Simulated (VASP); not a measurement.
# CoGe (P2_13) in VASP: further runs

The runs below take CoGe through relaxation of volume and atoms at fixed shape, with LDA.

All numbers are computed with VASP 6.6.1; they aren't measurements. Logs are shortened: lines on timing, memory, paths and dates and some standing lists are left out, and cuts for length are marked.

## 1. The cell of the first run

It takes space group P2_13 (No. 198, cubic). The conventional cell has a = 4.490 Å, b = 4.490 Å, c = 4.490 Å, α = 90.00°, β = 90.00°, γ = 90.00°. Within 3.1 Å of Co (site symmetry 3) lie 7 Ge at 2.33 to 2.50 Å and 6 Co at 2.76 Å. Within 3.1 Å of Ge (site symmetry 3) lie 7 Co at 2.33 to 2.50 Å and 6 Ge at 2.78 Å.

## 2. Relaxation of volume and atoms at fixed shape, LDA, target pressure 10 GPa, at which the enthalpy is minimised

The input, INCAR:

```
PREC     = Accurate       # precision mode
ENCUT    = 600            # plane-wave cutoff, eV
EDIFF    = 1E-7           # SCF threshold, eV
ISMEAR   = 0              # smearing method
SIGMA    = 0.05           # smearing width, eV
LREAL    = F              # projectors in reciprocal space
LASPH    = T              # aspherical terms in the spheres
NELM     = 60             # most SCF steps
ALGO     = Normal         # electronic algorithm
ISIF     = 8              # what is computed and relaxed
LWAVE    = F              # write WAVECAR
LCHARG   = F              # write CHGCAR
GGA      = CA             # functional
IBRION   = 2              # ionic algorithm
NSW      = 60             # ionic steps
EDIFFG   = -0.01          # ionic threshold
PSTRESS  = 100.0
```

The input, KPOINTS:

```
Automatic mesh
0
Gamma
  8 8 8
```

The input, POSCAR:

```
CoGe
1.0
    4.4899823739      0.0000000000      0.0000000000
    0.0000000000      4.4899823739      0.0000000000
    0.0000000000      0.0000000000      4.4899823739
Co Ge
4 4
Direct
    0.1398895798      0.1398895798      0.1398895798
    0.6398895798      0.3601104202      0.8601104202
    0.8601104202      0.6398895798      0.3601104202
    0.3601104202      0.8601104202      0.6398895798
    0.8404895611      0.8404895611      0.8404895611
    0.3404895611      0.6595104389      0.1595104389
    0.1595104389      0.3404895611      0.6595104389
    0.6595104389      0.1595104389      0.3404895611
```

Potentials or basis: VASP PAW LDA potentials, release 64 (Co, Ge_d).

The run is started by

```
cat potpaw_LDA.64/Co/POTCAR potpaw_LDA.64/Ge_d/POTCAR > POTCAR
mpirun -np 1 vasp_std > vasp.out
```

OUTCAR:

```text
PREC = Accurate
   ENCUT = 600
   EDIFF = 1E-7
   ISMEAR = 0
   LREAL = F
   LASPH = T
   NELM = 60
   ISIF = 8
   GGA = CA
   IBRION = 2
   NSW = 60
   EDIFFG = -0.01
   PSTRESS = 100.0

 ion  position               nearest neighbor table
   1  0.140  0.140  0.140-   5 2.33   7 2.34   6 2.34   8 2.34   6 2.50   7 2.50   8 2.50   3 2.76
                             4 2.76   2 2.76   4 2.76   3 2.76   2 2.76
   2  0.640  0.360  0.860-   6 2.33   8 2.34   7 2.34   5 2.34   7 2.50   8 2.50   5 2.50   1 2.76
                             3 2.76   3 2.76   4 2.76   4 2.76   1 2.76
   3  0.860  0.640  0.360-   7 2.33   5 2.34   6 2.34   8 2.34   8 2.50   5 2.50   6 2.50   1 2.76
                             2 2.76   2 2.76   1 2.76   4 2.76   4 2.76
   4  0.360  0.860  0.640-   8 2.33   6 2.34   7 2.34   5 2.34   6 2.50   7 2.50   5 2.50   1 2.76
                             1 2.76   2 2.76   2 2.76   3 2.76   3 2.76
   5  0.840  0.840  0.840-   1 2.33   3 2.34   2 2.34   4 2.34   2 2.50   3 2.50   4 2.50   6 2.78
                             7 2.78   8 2.78   8 2.78   7 2.78   6 2.78
   6  0.340  0.660  0.160-   2 2.33   4 2.34   3 2.34   1 2.34   3 2.50   4 2.50   1 2.50   8 2.78
                             5 2.78   7 2.78   7 2.78   8 2.78   5 2.78
   7  0.160  0.340  0.660-   3 2.33   1 2.34   2 2.34   4 2.34   4 2.50   1 2.50   2 2.50   8 2.78
                             5 2.78   6 2.78   5 2.78   6 2.78   8 2.78
   8  0.660  0.160  0.340-   4 2.33   2 2.34   3 2.34   1 2.34   2 2.50   3 2.50   1 2.50   7 2.78
                             5 2.78   5 2.78   6 2.78   6 2.78   7 2.78

  LATTYP: Found a simple cubic cell.
 ALAT       =     4.4899823739

  Lattice vectors:

 A1 = (   4.4899823739,   0.0000000000,   0.0000000000)
 A2 = (   0.0000000000,   4.4899823739,   0.0000000000)
 A3 = (   0.0000000000,   0.0000000000,   4.4899823739)

Analysis of symmetry for initial positions (statically):
=====================================================================
 Subroutine PRICEL returns:
 Original cell was already a primitive cell.

 Routine SETGRP: Setting up the symmetry group for a
 simple cubic supercell.

 Subroutine GETGRP returns: Found 12 space group operations
 (whereof  3 operations were pure point group operations)
 out of a pool of 48 trial point group operations.

The static configuration has the point symmetry C_3 .
 The point group associated with its full space group is T   .

Analysis of symmetry for dynamics (positions and initial velocities):
=====================================================================
 Subroutine PRICEL returns:
 Original cell was already a primitive cell.

 Routine SETGRP: Setting up the symmetry group for a
 simple cubic supercell.

[... 122 lines left out ...]
   NFREE  =      1    steps in history (QN), initial steepest desc. (CG)
   ISIF   =      8    stress and relaxation
   ISYM   =      2    0-nonsym 1-usesym 2-fastsym
   POTIM  = 0.5000    time-step for ionic-motion
   TEBEG  =    0.0;   TEEND  =   0.0 temperature during run
   PSTRESS=  100.0 pullay stress
   NELECT =      92.0000    total number of electrons
   NUPDOWN=      -1.0000    fix difference up-down
   EMIN   =  10.00;   EMAX   =-10.00  energy-range for DOS
   EFERMI =   0.00;   METHOD = LEGACY
   ISMEAR =     0;   SIGMA  =   0.05  broadening in eV -4-tet -1-fermi 0-gaus
   EFERMI_NEDOS =   21; number of points for ismear=-14 and -15
   IALGO  =     38    algorithm
   IMIX   =      4    mixing-type and parameters
     AMIX     =   0.40;   BMIX     =  1.00
     AMIX_MAG =   1.60;   BMIX_MAG =  1.00
  volume/ion in A,a.u.               =      11.31        76.36
  Fermi-wavevector in a.u.,A,eV,Ry     =   1.645986  3.110463 36.861855  2.709270
  Thomas-Fermi vector in A             =   2.735691
   LORBIT       =      0    0 simple, 1 ext, 2 COOP (PROOUT), +10 PAW based schemes
   GGA     = CA    functional components
   LHFCALC =     F    Hartree Fock is set to
   AEXX    =    0.0000 exact exchange contribution
   IVDW    =     0    specifies the selected vdW correction
   LEPSILON=     F    determine dielectric tensor
   LRPA    =     F    only Hartree local field effects (RPA)
 conjugate gradient relaxation of ions
 non-spin polarized calculation
 Gauss-broadening in eV      SIGMA  =   0.05
  energy-cutoff  :      600.00
  volume of cell :       90.52
 maximum number of plane-waves:      3050
   NGX = 17   NGY = 17   NGZ = 17

--------------------------------------- Ionic step        1  -------------------------------------------

 number of electron      92.0000014 magnetization

 Free energy of the ion-electron system (eV)
  ---------------------------------------------------
  ext. energy  EPLUGINS =         0.00000000
  ---------------------------------------------------
  free energy    TOTEN  =       -56.05066902 eV

  energy without entropy =      -56.04861711  energy(sigma->0) =      -56.04964307

------------------------ aborting loop because EDIFF is reached ----------------------------------------

  FORCE on cell =-STRESS in cart. coord.  units (eV):
  Direction    XX          YY          ZZ          XY          YZ          ZX
  --------------------------------------------------------------------------------------
  -------------------------------------------------------------------------------------
  Total        3.1781204      3.1781204      3.1781204      0.0000000      0.0000000      0.0000000
  in kB       56.2531733     56.2531733     56.2531733      0.0000000      0.0000000      0.0000000
  external PRESSURE =     -43.7468267 kB  Pullay stress =     100.0000000 kB
[... 339 lines left out ...]
--------------------------------------- Ionic step        9  -------------------------------------------

 number of electron      91.9999994 magnetization

 Free energy of the ion-electron system (eV)
  ---------------------------------------------------
  ext. energy  EPLUGINS =         0.00000000
  ---------------------------------------------------
  free energy    TOTEN  =       -55.97138984 eV

  energy without entropy =      -55.96933973  energy(sigma->0) =      -55.97036478

 E-fermi :  11.5279     XC(G=0): -14.0604

 val. band max:       11.5273102667   @ k =   0.1250   0.1250   0.1250
 cond. band min:      11.5324309383   @ k =   0.5000   0.5000   0.0000
 fundamental gap:      0.0051206716
 Fermi energy:        11.5279051269

 k-point     1 :       0.0000    0.0000    0.0000
  band No.  band energies     occupation
      1     -13.4620      2.00000
      2     -13.4620      2.00000
      3     -13.4620      2.00000
      4     -13.4119      2.00000
      5     -13.4119      2.00000
      6     -13.4119      2.00000
[... 1381 lines left out ...]
     54      16.1087      0.00000
     55      16.8960      0.00000

 [... further k-points ...]
[... 5 lines left out ...]
  --------------------------------------------------------------------------------------
  -------------------------------------------------------------------------------------
  Total        5.5131400      5.5131400      5.5131400      0.0000000      0.0000000      0.0000000
  in kB       99.4052957     99.4052957     99.4052957      0.0000000      0.0000000      0.0000000
  external PRESSURE =      -0.5947043 kB  Pullay stress =     100.0000000 kB
[... 27 lines left out ...]
  energy  without entropy=      -55.9693397286  energy(sigma->0) =      -55.97036478

  enthalpy is  TOTEN    =       -50.4252668311 eV   P V=        5.5461230048

 reached required accuracy - stopping structural energy minimisation
```

OSZICAR:

```text
N       E                     dE             d eps       ncg     rms          rms(c)
DAV:   1     0.108303839444E+04    0.10830E+04   -0.41781E+04  5746   0.494E+03
[... 83 lines left out ...]
       N       E                     dE             d eps       ncg     rms          rms(c)
DAV:   1    -0.559717573397E+02    0.31690E-02   -0.88422E-03  5288   0.106E+00    0.151E-01
DAV:   2    -0.559716371728E+02    0.12017E-03   -0.25286E-03  5407   0.600E-01    0.983E-02
DAV:   3    -0.559714484803E+02    0.18869E-03   -0.95066E-04  5450   0.357E-01    0.585E-02
DAV:   4    -0.559713918366E+02    0.56644E-04   -0.12746E-04  6242   0.116E-01    0.117E-02
DAV:   5    -0.559713903696E+02    0.14670E-05   -0.12263E-05  5451   0.388E-02    0.710E-03
DAV:   6    -0.559713898356E+02    0.53403E-06   -0.92942E-07  6106   0.963E-03    0.232E-03
DAV:   7    -0.559713898359E+02   -0.37471E-09   -0.28434E-08  2783   0.207E-03
   9 F= -.50425267E+02 E0= -.50424242E+02  d E =-.288597E-04
```

It took 27 min on 1 thread of Intel Xeon Platinum 8259CL at 2.50GHz (Skylake/Cascade Lake), shared host; peak memory 0.32 GiB.

What came out:

```yaml
Free_energy: -55.9714 eV
Relaxed_volume: 11.11 Å³/atom
Relaxed_cell: a = 4.462 Å, b = 4.462 Å, c = 4.462 Å, α = 90.00°, β = 90.00°, γ = 90.00°
Space_group_after_relaxing_to_0.1_Å: P2_13 (No. 198)
Energy_change_on_relaxing_the_run_minimises_the_enthalpy: +9.9 meV/atom
Ionic_steps: 9
Pressure_after_relaxing: 9.9 GPa
Largest_force_after_relaxing: 0.008 eV/Å
Band_gap_on_the_k_mesh: zero (bands 46 and 47 overlap by 0.25 eV)
```

Forces in eV/Å, atoms in the order of the input:
```
Co   0.001  0.001  0.001
Co   0.001 -0.001 -0.001
Co  -0.001  0.001 -0.001
Co  -0.001 -0.001  0.001
Ge  -0.005 -0.005 -0.005
Ge  -0.005  0.005  0.005
Ge   0.005 -0.005  0.005
Ge   0.005  0.005 -0.005
```

Step by step:
```csv
step,energy change (eV),largest force (eV/Å),pressure (GPa),volume (Å³)
1,0.0000,0.0382,5.63,90.52
2,0.2847,0.1914,17.86,86.53
3,0.0751,0.0953,9.96,88.97
4,0.0770,0.0965,10.08,88.94
5,0.0781,0.0681,10.06,88.90
6,0.0826,0.0130,10.02,88.81
7,0.0825,0.0120,10.10,88.81
8,0.0757,0.0031,9.83,88.92
9,0.0793,0.0082,9.94,88.86
```

Final structure:
```xyz
8
Lattice="4.4624 0.0000 0.0000 0.0000 4.4624 0.0000 0.0000 0.0000 4.4624" Properties=species:S:1:pos:R:3 pbc="T T T"
Co    0.6324    0.6324    0.6324
Co    2.8636    1.5988    3.8300
Co    3.8300    2.8636    1.5988
Co    1.5988    3.8300    2.8636
Ge    3.7525    3.7525    3.7525
Ge    1.5213    2.9411    0.7099
Ge    0.7099    1.5213    2.9411
Ge    2.9411    0.7099    1.5213
```

Caveat: the cell is relaxed towards a set pressure, so the run minimises the enthalpy, not the energy; the run has no spin polarisation.

## 3. Relaxation of volume and atoms at fixed shape, LDA, target pressure 5 GPa, at which the enthalpy is minimised

This run uses another cell than the first one, of 11.59 Å³/atom.

The input, INCAR:

```
SYSTEM = CoGe
  ALGO = Normal
  EDIFF = 1E-7
  EDIFFG = -0.01
  ENCUT = 600
  GGA = CA
  IBRION = 2
  ISIF = 8
  ISMEAR = 0
  LASPH = .True.
  LCHARG = .False.
  LREAL = .False.
  LWAVE = .False.
  NELM = 60
  NSW = 60
  PREC = Accurate
  PSTRESS = 50.0
  SIGMA = 0.05
```

The input, KPOINTS:

```
k-points
0
Gamma
  8 8 8
  0 0 0
```

The input, POSCAR:

```
CoGe
1.0
    4.5260726487      0.0000000000      0.0000000000
    0.0000000000      4.5260726487      0.0000000000
    0.0000000000      0.0000000000      4.5260726487
Co Ge
4 4
Direct
    0.1380423970      0.1380423970      0.1380423970
    0.6380423970      0.3619576030      0.8619576030
    0.8619576030      0.6380423970      0.3619576030
    0.3619576030      0.8619576030      0.6380423970
    0.8397192837      0.8397192837      0.8397192837
    0.3397192837      0.6602807163      0.1602807163
    0.1602807163      0.3397192837      0.6602807163
    0.6602807163      0.1602807163      0.3397192837
```

Potentials or basis: VASP PAW LDA potentials, release 64 (Co, Ge_d).

The run is started by

```
cat potpaw_LDA.64/Co/POTCAR potpaw_LDA.64/Ge_d/POTCAR > POTCAR
mpirun -np 1 vasp_std > vasp.out
```

Run time: 29 min. Hardware: 1 thread of Intel Xeon Platinum 8259CL at 2.50GHz (Skylake/Cascade Lake), shared host; peak memory 0.34 GiB.

Results (log left out):

* Free energy: -56.0589 eV
* Relaxed volume: 11.34 Å³/atom
* Relaxed cell: a = 4.493 Å, b = 4.493 Å, c = 4.493 Å, α = 90.00°, β = 90.00°, γ = 90.00°
* Space group after relaxing (to 0.1 Å): P2_13 (No. 198)
* Energy change on relaxing (the run minimises the enthalpy): +4.0 meV/atom
* Ionic steps: 11
* Pressure after relaxing: 5.0 GPa
* Band gap on the k mesh: zero (bands 46 and 47 overlap by 0.25 eV)

The path:
| step | energy change (eV) | largest force (eV/Å) | pressure (GPa) | volume (Å³) |
| --- | --- | --- | --- | --- |
| 1 | 0.0000 | 0.0343 | 0.51 | 92.72 |
| 2 | 0.1613 | 0.2157 | 12.10 | 88.42 |
| 3 | 0.0302 | 0.1064 | 4.95 | 90.92 |
| 4 | 0.0313 | 0.1078 | 5.07 | 90.89 |
| 5 | 0.0311 | 0.0823 | 5.02 | 90.83 |
| 6 | 0.0338 | 0.0368 | 5.11 | 90.67 |
| 7 | 0.0335 | 0.0327 | 5.12 | 90.68 |
| 8 | 0.0290 | 0.0080 | 4.76 | 90.82 |
| 9 | 0.0303 | 0.0156 | 4.82 | 90.78 |
| 10 | 0.0334 | 0.0151 | 5.07 | 90.68 |
| 11 | 0.0319 | 0.0009 | 4.98 | 90.73 |

Final structure:
```
Co Ge
1.0
     4.49342    0.00000    0.00000
     0.00000    4.49342    0.00000
     0.00000    0.00000    4.49342
Co Ge
4 4
Direct
  0.14045 0.14045 0.14045
  0.64045 0.35955 0.85955
  0.85955 0.64045 0.35955
  0.35955 0.85955 0.64045
  0.84042 0.84042 0.84042
  0.34042 0.65958 0.15958
  0.15958 0.34042 0.65958
  0.65958 0.15958 0.34042
```

Levels at points of the mesh, in eV from the Fermi level:
| k point | band 44 | band 45 | band 46 | band 47 | band 48 | band 49 |
| --- | --- | --- | --- | --- | --- | --- |
| (0.00, 0.00, 0.00) | -0.73 | -0.03 | -0.03 | -0.03 | 2.06 | 2.06 |
| (0.50, 0.00, 0.00) | -0.60 | -0.43 | -0.43 | 1.06 | 1.06 | 1.16 |
| (0.50, 0.50, 0.00) | -0.92 | 0.01 | 0.01 | 0.44 | 0.44 | 1.69 |
| (0.50, 0.50, 0.50) | -1.07 | -0.24 | -0.24 | -0.24 | -0.24 | 4.96 |

Caveat: the cell is relaxed towards a set pressure, so the run minimises the enthalpy, not the energy; the run has no spin polarisation. Spin polarisation is off, so any magnetic state and its effect on volume and gap are missing.
